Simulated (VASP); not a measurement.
Ti36O (a cell with a defect): single point with PBE

The system is Ti36O (a cell with a defect).

```
Ti O
1.0
     8.81807    0.00000    0.00000
    -4.40904    7.63667    0.00000
     0.00000    0.00000    9.29704
Ti O
36 1
Direct
  0.11087 0.22242 0.12034
  0.22201 0.11090 0.37980
  0.10919 0.22124 0.62542
  0.22099 0.10916 0.87492
  0.11018 0.55696 0.12277
  0.22227 0.44463 0.38007
  0.10974 0.55664 0.62509
  0.22104 0.44543 0.87486
  0.10979 0.88658 0.12254
  0.22097 0.77732 0.37646
  0.10992 0.88679 0.62500
  0.22280 0.77816 0.87526
  0.44444 0.22225 0.12024
  0.55663 0.11000 0.37756
  0.44509 0.22095 0.62540
  0.55653 0.10993 0.87514
  0.44444 0.55562 0.12026
  0.55545 0.44442 0.38009
  0.44556 0.55783 0.62559
  0.55757 0.44532 0.87476
  0.44548 0.88960 0.12389
  0.55656 0.77989 0.37744
  0.44405 0.88857 0.62478
  0.55662 0.78019 0.87537
  0.77705 0.22104 0.12382
  0.88652 0.11001 0.37768
  0.77807 0.22298 0.62495
  0.88662 0.11000 0.87518
  0.77985 0.55683 0.12280
  0.88947 0.44562 0.37630
  0.78010 0.55653 0.62497
  0.88864 0.44413 0.87560
  0.77732 0.88972 0.12384
  0.88940 0.77723 0.37645
  0.77781 0.88858 0.62485
  0.88829 0.77789 0.87528
  0.33323 0.33332 0.25011
```

```yaml
Program: VASP 6.6.1
Task: single point
Functional: PBE
Potentials_or_basis: VASP PAW PBE potentials, release 64 (Ti_sv, O)
Cutoff: 520 eV
k_mesh: 2 × 2 × 2
Occupations: methfessel-paxton, width 0.1 eV
Spin: no spin polarisation
```

* Pressure: 0.4 GPa
* Largest force: 0.054 eV/Å
* Band gap on the k mesh: zero (bands 219 and 220 overlap by 0.16 eV)

Forces on the atoms (eV/Å):
```
Ti  -0.034 -0.015 -0.036
Ti   0.003 -0.036  0.038
Ti  -0.005  0.004 -0.003
Ti   0.016  0.002 -0.002
Ti   0.002 -0.001  0.002
Ti  -0.031  0.022  0.038
Ti   0.005 -0.001 -0.004
Ti  -0.007 -0.004 -0.009
Ti   0.006  0.005  0.002
Ti  -0.003 -0.011 -0.012
Ti   0.008 -0.008  0.002
Ti   0.001  0.002 -0.005
Ti   0.033 -0.015 -0.033
Ti   0.003  0.008 -0.002
Ti   0.003 -0.003  0.000
Ti   0.001  0.001  0.003
Ti  -0.014  0.039 -0.025
Ti   0.038  0.009  0.038
Ti  -0.001  0.007  0.001
Ti   0.001  0.005  0.004
Ti   0.001 -0.008  0.002
Ti  -0.006  0.009 -0.003
Ti  -0.003  0.002 -0.004
Ti  -0.005  0.007 -0.003
Ti   0.002 -0.006  0.007
Ti  -0.004  0.008  0.001
Ti   0.004  0.000  0.003
Ti  -0.008  0.001 -0.001
Ti   0.009 -0.004  0.002
Ti  -0.007 -0.002 -0.003
Ti   0.004  0.004 -0.002
Ti   0.001 -0.001  0.002
Ti  -0.004 -0.004  0.001
Ti  -0.002 -0.007 -0.004
Ti  -0.010 -0.004  0.002
Ti   0.006 -0.007  0.000
O   -0.002  0.002  0.003
```

Stress tensor (GPa, compression positive):
```
-0.04 -0.01 -0.01
-0.01 -0.03  0.01
-0.01  0.01  1.31
```

Levels at points of the mesh, in eV from the Fermi level:
```csv
k point,band 217,band 218,band 219,band 220,band 221,band 222,band 223,band 224
"(0.00, 0.00, 0.00)",-0.30,-0.27,-0.27,-0.13,0.12,0.15,0.15,0.24
"(0.50, 0.00, 0.00)",-0.27,-0.18,-0.06,-0.03,0.03,0.05,0.06,0.08
"(0.00, 0.50, 0.00)",-0.27,-0.18,-0.06,-0.03,0.03,0.05,0.06,0.08
"(0.50, 0.50, 0.00)",-0.27,-0.18,-0.06,-0.03,0.03,0.05,0.06,0.08
"(0.00, 0.00, 0.50)",-0.08,-0.08,-0.05,-0.05,-0.05,-0.05,0.12,0.12
"(0.50, 0.00, 0.50)",-0.02,0.02,0.04,0.09,0.12,0.13,0.13,0.16
"(0.00, 0.50, 0.50)",-0.02,0.02,0.04,0.09,0.12,0.13,0.14,0.15
"(0.50, 0.50, 0.50)",-0.02,0.02,0.04,0.09,0.12,0.13,0.13,0.16
```

Wall time 9.1 min on 1 × NVIDIA H100 80GB with 1 thread of Intel(R) Xeon(R) Platinum 8481C CPU @ 2.70GHz (Sapphire Rapids), on a shared host, peak memory 2 GiB.

Caveat: the k points lie up to 0.41 Å⁻¹ apart.
